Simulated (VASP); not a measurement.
Write the native input for VASP 6.6.1 that does the following.

```
Task                   : single point
Functional             : PBE
Potentials or basis    : VASP PAW PBE potentials, release 64 (Sb)
Cutoff                 : 400 eV
k mesh                 : 12 × 12 × 1
Occupations            : gaussian, width 0.04 eV
Spin                   : no spin polarisation
Dipole correction      : yes
Further INCAR settings : ALGO = Normal; EDIFF = 1e-06; NBANDS = 12; NELMDL = -8
```

The structure of Sb lies in POSCAR:

```
Sb
1.0
    4.0139394087      0.0000000000      0.0000000000
   -2.0069697043      3.4761734972      0.0000000000
    0.0000000000      0.0000000000     22.6300000000
Sb
2
Direct
    0.0000000000      0.0000000000      0.5897981623
    0.6666666667      0.3333333333      0.6638470607
```

These files were run (other wordings do the same):

INCAR

```
SYSTEM = Sb
PREC = Accurate ; ENCUT = 400
EDIFF = 1E-6 ; ISMEAR = 0
SIGMA = 0.04 ; LREAL = .FALSE.
LASPH = .TRUE. ; NELM = 120
ALGO = Normal ; ISIF = 2
LWAVE = .FALSE. ; LCHARG = .FALSE.
LDIPOL = .TRUE. ; IDIPOL = 3
DIPOL = 0.5 0.5 0.627 ; GGA = PE
NBANDS = 12 ; GGA_COMPAT = .FALSE.
NELMDL = -8
```

KPOINTS

```
Automatic mesh
0
G
  12 12 1
  0 0 0
```

Potentials or basis: VASP PAW PBE potentials, release 64 (Sb).

Command:

```bash
$ cat potpaw_PBE.64/Sb/POTCAR > POTCAR
$ mpirun -np 1 vasp_std > vasp.out
```

It gave:

```json
{"Largest force": "0.070 eV/Å", "Band gap on the k mesh": "1.01 eV (least direct gap 1.71 eV)"}
```

Caveat: spin-orbit coupling is left out, which moves the levels of the heavy elements.

Wall time 49 s on 1 thread of Intel(R) Xeon(R) Processor (Emerald Rapids) (shared host), peak memory 0.31 GiB.
